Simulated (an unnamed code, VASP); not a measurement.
## SiC: VASP beside the unnamed code

POSCAR

```
SiC
1.0
    0.0000000000      2.1037000000      2.1037000000
    2.1037000000      0.0000000000      2.1037000000
    2.1037000000      2.1037000000      0.0000000000
Si C
1 1
Direct
    0.0000000000      0.0000000000      0.0000000000
    0.2720000000      0.2500000000      0.2360000000
```

Contents of INCAR.step1:

```
SYSTEM = SiC
PREC = Accurate
ENCUT = 520
EDIFF = 1E-5
ISMEAR = 0
SIGMA = 0.01
LREAL = .FALSE.
LASPH = .TRUE.
NELM = 120
ALGO = Normal
ISIF = 2
LWAVE = .TRUE.
LCHARG = .FALSE.
GGA = PE
NBANDS = 11
GGA_COMPAT = .FALSE.
```

The input INCAR.step2:

```
SYSTEM = SiC
PREC = Accurate
ENCUT = 520
EDIFF = 1E-6
ISMEAR = 0
SIGMA = 0.01
LREAL = .FALSE.
LASPH = .TRUE.
NELM = 120
ALGO = Normal
ISIF = 2
LWAVE = .FALSE.
LCHARG = .FALSE.
GGA = PE
LHFCALC = .TRUE.
AEXX = 1.0
ALDAC = 0.0
AGGAC = 0.0
PRECFOCK = Normal
ISTART = 1
NBANDS = 11
GGA_COMPAT = .FALSE.
```

File KPOINTS:

```
regular mesh
0
G
  3 3 3
  0 0 0
```

Input for the unnamed code:

```yaml
crystal:
  lattice:
    - [0.0, 2.1037, 2.1037]
    - [2.1037, 0.0, 2.1037]
    - [2.1037, 2.1037, 0.0]
  atoms:
    - { symbol: Si, position: [0, 0, 0] }
    - { symbol: C, position: [0.272, 0.25, 0.236] }
basis:
  precision: f64
  xc_grid: 2
kpoints:
  mp_grid: { grid: [3, 3, 3], shift: [0, 0, 0] }
hamiltonian:
  xc: hf
  dispersion: none
  pseudopotentials: { kind: all_electron, nuclear_model: gaussian }
magnetization:
  spin_polarized: false
scf:
  lower_state_search: "off"
  max_iter: 200
  occupations: { method: fixed }
  convergence: { dr2_threshold: "1e-10 eV" }
  exx: { energy_threshold: "3e-8 eV" }
output:
  forces: true
  stress: true
  eigenvalues: true
```

Alike in both runs: task single point; functional HF; k mesh 3 × 3 × 3; no spin polarisation.

```csv
,VASP,unnamed code
version,VASP 6.6.1,unnamed-code-dev
potentials or method,"VASP PAW PBE potentials, release 64 (Si, C), cutoff 520 eV",all-electron datasets in plane waves (scalar-relativistic
occupations,"gaussian, width 0.01 eV",fixed
```

```csv
,VASP,unnamed code,unnamed code less VASP
gap on the k mesh at the Fermi level (eV),10.89,10.56,-0.330
rms of the force components (eV/Å),1.000,1.009,+0.0090
```

VASP's potentials were made for PBE, not for HF. Atom by atom the forces differ by 0.009 eV/Å (rms over components). The unnamed code ran all-electron here, and VASP with PAW potentials.

The k mesh is coarse, so the values compare programs but aren't converged.
